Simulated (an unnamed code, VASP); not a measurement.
# K: VASP beside the unnamed code

INCAR

```
SYSTEM = K
PREC = Accurate
ENCUT = 520
EDIFF = 1E-6
ISMEAR = -1
SIGMA = 0.1
LREAL = .FALSE.
LASPH = .TRUE.
NELM = 100
ALGO = Normal
ISIF = 2
LWAVE = .FALSE.
LCHARG = .FALSE.
GGA = CA
NBANDS = 16
```

KPOINTS

```
Automatic mesh
0
G
  9 9 5
  0 0 0
```

File POSCAR:

```
K
1.0
    4.3861067369      0.0000000000      0.0000000000
   -2.1930533684      3.7984798578      0.0000000000
    0.0000000000      0.0000000000      7.1419255130
K
2
Direct
    0.3333333333      0.6666666667      0.2500000000
    0.6666666667      0.3333333333      0.7500000000
```

Input for the unnamed code:

```yaml
crystal:
  lattice:
    - [4.3861067369, 0.0, 0.0]
    - [-2.1930533684, 3.7984798578, 0.0]
    - [0.0, 0.0, 7.141925513]
  atoms:
    - { symbol: K, position: [0.3333333333, 0.6666666667, 0.25] }
    - { symbol: K, position: [0.6666666667, 0.3333333333, 0.75] }
hamiltonian:
  xc: lda
  pseudopotentials:
    kind: paw
    paw:
      K: "pseudopotentials/K.paw"
basis:
  ecutwfc: 420
  fft_grid_basis: typed
kpoints:
  mp_grid: { grid: [9, 9, 5], shift: [0, 0, 0] }
magnetization:
  spin_polarized: false
scf:
  occupations: { method: fermi_dirac, width: 0.1 }
  lower_state_search: "off"
output:
  stress: true
```

Alike in both runs: task single point; functional LDA; k mesh 9 × 9 × 5; occupations fermi-dirac, width 0.1 eV; no spin polarisation.

```csv
,VASP,unnamed code
version,VASP 6.6.1,unnamed code
potentials or method,"VASP PAW LDA potentials, release 64 (K_sv), cutoff 520 eV","plane waves (420 eV) with PAW, scalar-relativistic"
valence electrons in the cell,18,18
```

|  | VASP | unnamed code | unnamed code less VASP |
| --- | --- | --- | --- |
| pressure (GPa) | 0.4 | 0.4 | +0.02 |
| traceless stress, the component that is largest in VASP (GPa) | 0.07 | 0.07 | 0.000 |

LDA's correlation is that of Perdew and Zunger in VASP and of Perdew and Wang (1992) in the unnamed code.
